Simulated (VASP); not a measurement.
# BaZn (Pm-3m) in VASP: single point with LDA

Aim: the single point of BaZn with LDA.

Everything below comes from runs of VASP 6.6.1. Logs are shortened: lines on timing, memory, paths and dates and some standing lists are left out, and cuts for length are marked.

## (1) The cell of the first run

The structure is cubic, space group Pm-3m (No. 221). Conventional cell: a = 4.079 Å, b = 4.079 Å, c = 4.079 Å, α = 90.00°, β = 90.00°, γ = 90.00°. Ba (site symmetry m-3m) has 8 Zn at 3.53 Å and 6 Ba at 4.08 Å within 4.6 Å. Zn (site symmetry m-3m) has 8 Ba at 3.53 Å and 6 Zn at 4.08 Å within 4.6 Å.

## (2) Single point, LDA

The input, INCAR:

```
SYSTEM = BaZn
PREC = Accurate
ENCUT = 500
EDIFF = 1E-6
ISMEAR = -1
SIGMA = 0.0816
LREAL = .FALSE.
LASPH = .TRUE.
NELM = 120
ALGO = Normal
ISIF = 2
LWAVE = .FALSE.
LCHARG = .FALSE.
GGA = CA
NBANDS = 30
GGA_COMPAT = .FALSE.
```

The input, KPOINTS:

```
Automatic mesh
0
G
  6 6 6
  0 0 0
```

The input, POSCAR:

```
BaZn
1.0
    0.0000000000      4.0785133400      4.0785133400
    4.0785133400      0.0000000000      4.0785133400
    4.0785133400      4.0785133400      0.0000000000
Ba Zn
2 2
Direct
    0.0000000000      0.0000000000      0.0000000000
    0.5000000000      0.5000000000      0.5000000000
    0.2500000000      0.2500000000      0.2500000000
    0.7500000000      0.7500000000      0.7500000000
```

Potentials or basis: VASP PAW LDA potentials, release 64 (Ba_sv, Zn).

Launch:

```bash
$ cat potpaw_LDA.64/Ba_sv/POTCAR potpaw_LDA.64/Zn/POTCAR > POTCAR
$ mpirun -np 1 vasp_std > vasp.out
```

OUTCAR:

```text
SYSTEM = BaZn
   PREC = Accurate
   ENCUT = 500
   EDIFF = 1E-6
   ISMEAR = -1
   LREAL = .FALSE.
   LASPH = .TRUE.
   NELM = 120
   ISIF = 2
   GGA = CA

 ion  position               nearest neighbor table
   1  0.000  0.000  0.000-   4 3.53   4 3.53   4 3.53   3 3.53   3 3.53   3 3.53   4 3.53   3 3.53
                             2 4.08   2 4.08   2 4.08   2 4.08   2 4.08   2 4.08
   2  0.500  0.500  0.500-   3 3.53   3 3.53   3 3.53   4 3.53   4 3.53   4 3.53   4 3.53   3 3.53
                             1 4.08   1 4.08   1 4.08   1 4.08   1 4.08   1 4.08
   3  0.250  0.250  0.250-   1 3.53   1 3.53   1 3.53   2 3.53   2 3.53   2 3.53   2 3.53   1 3.53

   4  0.750  0.750  0.750-   2 3.53   2 3.53   2 3.53   1 3.53   1 3.53   1 3.53   2 3.53   1 3.53

  LATTYP: Found a face centered cubic cell.
 ALAT       =     8.1570266800

  Lattice vectors:

 A1 = (   0.0000000000,   4.0785133400,   4.0785133400)
 A2 = (   4.0785133400,   0.0000000000,   4.0785133400)
 A3 = (   4.0785133400,   4.0785133400,   0.0000000000)

Analysis of symmetry for initial positions (statically):
=====================================================================
 Subroutine PRICEL returns following result:

  LATTYP: Found a simple cubic cell.
 ALAT       =     4.0785133400

  Lattice vectors:

 A1 = (  -4.0785133400,   0.0000000000,   0.0000000000)
 A2 = (   0.0000000000,   0.0000000000,   4.0785133400)
 A3 = (   0.0000000000,   4.0785133400,   0.0000000000)

   2 primitive cells build up your supercell.

 Routine SETGRP: Setting up the symmetry group for a
 face centered cubic supercell.

 Subroutine GETGRP returns: Found 48 space group operations
 (whereof 48 operations were pure point group operations)
 out of a pool of 48 trial point group operations.

The static configuration has the point symmetry O_h .

Analysis of symmetry for dynamics (positions and initial velocities):
=====================================================================
 Subroutine PRICEL returns following result:

  LATTYP: Found a simple cubic cell.
 ALAT       =     4.0785133400

  Lattice vectors:

 A1 = (  -4.0785133400,   0.0000000000,   0.0000000000)
 A2 = (   0.0000000000,   0.0000000000,   4.0785133400)
 A3 = (   0.0000000000,   4.0785133400,   0.0000000000)

   2 primitive cells build up your supercell.

 Routine SETGRP: Setting up the symmetry group for a
 face centered cubic supercell.

 Subroutine GETGRP returns: Found 48 space group operations
[... 90 lines left out ...]
   LSORBIT =      F    spin-orbit coupling
   LASPH  =      T    aspherical Exc in radial PAW
   ENCUT  =  500.0 eV  36.75 Ry    6.06 a.u.  10.52 10.52 10.52*2*pi/ulx,y,z
   NELM   =    120;   NELMIN=  2; NELMDL= -5     # of ELM steps
   EDIFF  = 0.1E-05   stopping-criterion for ELM
   LREAL  =      F    real-space projection
   EDIFFG = 0.1E-04   stopping-criterion for IOM
   NSW    =      0    number of steps for IOM
   IBRION =     -1    ionic relax: 0-MD 1-quasi-New 2-CG
   NFREE  =      0    steps in history (QN), initial steepest desc. (CG)
   ISIF   =      2    stress and relaxation
   ISYM   =      2    0-nonsym 1-usesym 2-fastsym
   POTIM  = 0.5000    time-step for ionic-motion
   TEBEG  =    0.0;   TEEND  =   0.0 temperature during run
   PSTRESS=    0.0 pullay stress
   NELECT =      44.0000    total number of electrons
   NUPDOWN=      -1.0000    fix difference up-down
   EMIN   =  10.00;   EMAX   =-10.00  energy-range for DOS
   EFERMI =   0.00;   METHOD = LEGACY
   ISMEAR =    -1;   SIGMA  =   0.08  broadening in eV -4-tet -1-fermi 0-gaus
   EFERMI_NEDOS =   21; number of points for ismear=-14 and -15
   IALGO  =     38    algorithm
   IMIX   =      4    mixing-type and parameters
     AMIX     =   0.40;   BMIX     =  1.00
     AMIX_MAG =   1.60;   BMIX_MAG =  1.00
  volume/ion in A,a.u.               =      33.92       228.91
  Fermi-wavevector in a.u.,A,eV,Ry     =   1.124727  2.125426 17.211521  1.265011
  Thomas-Fermi vector in A             =   2.261400
   LORBIT       =      0    0 simple, 1 ext, 2 COOP (PROOUT), +10 PAW based schemes
   GGA     = CA    functional components
   LHFCALC =     F    Hartree Fock is set to
   AEXX    =    0.0000 exact exchange contribution
   IVDW    =     0    specifies the selected vdW correction
   LEPSILON=     F    determine dielectric tensor
   LRPA    =     F    only Hartree local field effects (RPA)
 non-spin polarized calculation
  energy-cutoff  :      500.00
  volume of cell :      135.69
 maximum number of plane-waves:      3479
   NGX = 21   NGY = 21   NGZ = 21

 number of electron      43.9999984 magnetization

 Free energy of the ion-electron system (eV)
  ---------------------------------------------------
  ext. energy  EPLUGINS =         0.00000000
  ---------------------------------------------------
  free energy    TOTEN  =        -8.65809390 eV

  energy without entropy =       -8.57789592  energy(sigma->0) =       -8.61799491

 E-fermi :   1.9085     XC(G=0):  -9.1408

 val. band max:        1.8374685179   @ k =  -0.3333   0.1667   0.0000
 cond. band min:       1.9236324083   @ k =   0.3333   0.1667   0.0000
 fundamental gap:      0.0861638903
 Fermi energy:         1.9085488550

 k-point     1 :       0.0000    0.0000    0.0000
  band No.  band energies     occupation
      1     -26.2983      2.00000
      2     -26.1680      2.00000
      3     -11.7180      2.00000
      4     -11.7180      2.00000
      5     -11.7180      2.00000
      6     -11.2829      2.00000
[... 517 lines left out ...]
     29       5.4781      0.00000
     30       6.3939      0.00000

------------------------ aborting loop because EDIFF is reached ----------------------------------------

  FORCE on cell =-STRESS in cart. coord.  units (eV):
  Direction    XX          YY          ZZ          XY          YZ          ZX
  --------------------------------------------------------------------------------------
  -------------------------------------------------------------------------------------
  Total       -1.8932924     -1.8932924     -1.8932924      0.0000000      0.0000000      0.0000000
  in kB      -22.3559235    -22.3559235    -22.3559235      0.0000000      0.0000000      0.0000000
  external PRESSURE =     -22.3559235 kB  Pullay stress =       0.0000000 kB

 VOLUME and BASIS-vectors are now :
 -----------------------------------------------------------------------------
  energy-cutoff  :      500.00
  volume of cell :      135.69
      direct lattice vectors                 reciprocal lattice vectors
     0.000000000  4.078513340  4.078513340    -0.122593690  0.122593690  0.122593690
     4.078513340  0.000000000  4.078513340     0.122593690 -0.122593690  0.122593690
     4.078513340  4.078513340  0.000000000     0.122593690  0.122593690 -0.122593690

 POSITION                                       TOTAL-FORCE (eV/Angst)
 -----------------------------------------------------------------------------------
      0.00000      0.00000      0.00000         0.000000      0.000000      0.000000
      4.07851      4.07851      4.07851         0.000000      0.000000     -0.000000
      2.03926      2.03926      2.03926        -0.000000     -0.000000     -0.000000
      6.11777      6.11777      6.11777        -0.000000      0.000000      0.000000
 -----------------------------------------------------------------------------------
    total drift:                               -0.000000     -0.000000      0.000000

  FREE ENERGIE OF THE ION-ELECTRON SYSTEM (eV)
  ---------------------------------------------------
  free  energy   TOTEN  =        -8.6580939034 eV

  energy  without entropy=       -8.5778959186  energy(sigma->0) =       -8.61799491
```

It took 62 s on 1 thread of Intel Xeon (Emerald Rapids), shared host; peak memory 0.24 GiB.

What came out:

```yaml
Free_energy: -8.6581 eV
Pressure: -2.2 GPa
Band_gap_on_the_k_mesh: zero (bands 22 and 23 overlap by 2.02 eV)
```

Levels at points of the mesh, in eV from the Fermi level:
```csv
k point,band 20,band 21,band 22,band 23,band 24,band 25
"(0.00, 0.00, 0.00)",-1.91,-1.20,-1.20,-1.20,0.51,0.51
"(0.50, 0.00, 0.00)",-3.76,0.37,0.37,0.37,0.37,1.17
"(0.50, 0.50, 0.00)",-3.29,-1.87,0.83,0.83,0.94,1.08
```

Caveat: spin-orbit coupling is left out, which moves the levels of the heavy elements.

The gap in the log of VASP goes by the Fermi energy; the results here count the filled bands.